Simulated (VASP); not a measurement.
A run of VASP 6.6.1 is set up as follows.

INCAR

```
SYSTEM = LuSc3F
PREC     = Accurate       ! precision mode
ENCUT    = 520            ! plane-wave cutoff, eV
EDIFF    = 1E-6           ! SCF threshold, eV
ISMEAR   = 0              ! smearing method
SIGMA    = 0.1            ! smearing width, eV
LREAL    = .False.        ! projectors in reciprocal space
LASPH    = .True.         ! aspherical terms in the spheres
NELM     = 150            ! most SCF steps
ALGO     = Normal         ! electronic algorithm
ISIF     = 2              ! what is computed and relaxed
LWAVE    = .False.        ! write WAVECAR
LCHARG   = .False.        ! write CHGCAR
ISPIN    = 2              ! spin polarisation
MAGMOM   = 0 1 1 1 0      ! initial moments
LORBIT   = 11             ! projections on sites
LMAXMIX  = 4              ! l up to which the mixer works
GGA      = PE             ! functional
NBANDS   = 44             ! bands
```

File KPOINTS:

```
Automatic mesh
0
Gamma
  3 3 4
  0 0 0
```

POSCAR

```
LuSc3F
1.0
    6.3556018157      0.0000000000      0.0000000000
   -3.1778009078      5.5041126287      0.0000000000
    0.0000000000      0.0000000000      4.1029341152
Lu Sc F
1 3 1
Direct
    0.0000000000      0.0000000000      0.4414694768
    0.5000000000      0.0000000000      0.7141895225
    0.0000000000      0.5000000000      0.7141895225
    0.5000000000      0.5000000000      0.7141895225
    0.0000000000      0.0000000000      0.9442516156
```

Potentials or basis: VASP PAW PBE potentials, release 64 (Lu, Sc_sv, F).

The run is started by

```bash
$ cat potpaw_PBE.64/Lu/POTCAR potpaw_PBE.64/Sc_sv/POTCAR potpaw_PBE.64/F/POTCAR > POTCAR
$ mpirun -np 1 vasp_std > vasp.out
```

Question: Predict the pressure.

Answer: 0.2 GPa.

Question: Estimate the largest force.

Answer: 0.032 eV/Å.

Question: Estimate the net moment.

Answer: 0.01 μB per cell.

Stress tensor (GPa, compression positive):
```
-0.15  0.00  0.00
 0.00 -0.15  0.00
 0.00  0.00  0.95
```

Caveat: the k points lie up to 0.38 Å⁻¹ apart.

Timing: the PBE single point behind this (5 atoms in its input) needed 4.4 min of wall time on one MPI rank of virtual AMD Turin. The host was shared with other jobs, which can slow a run.
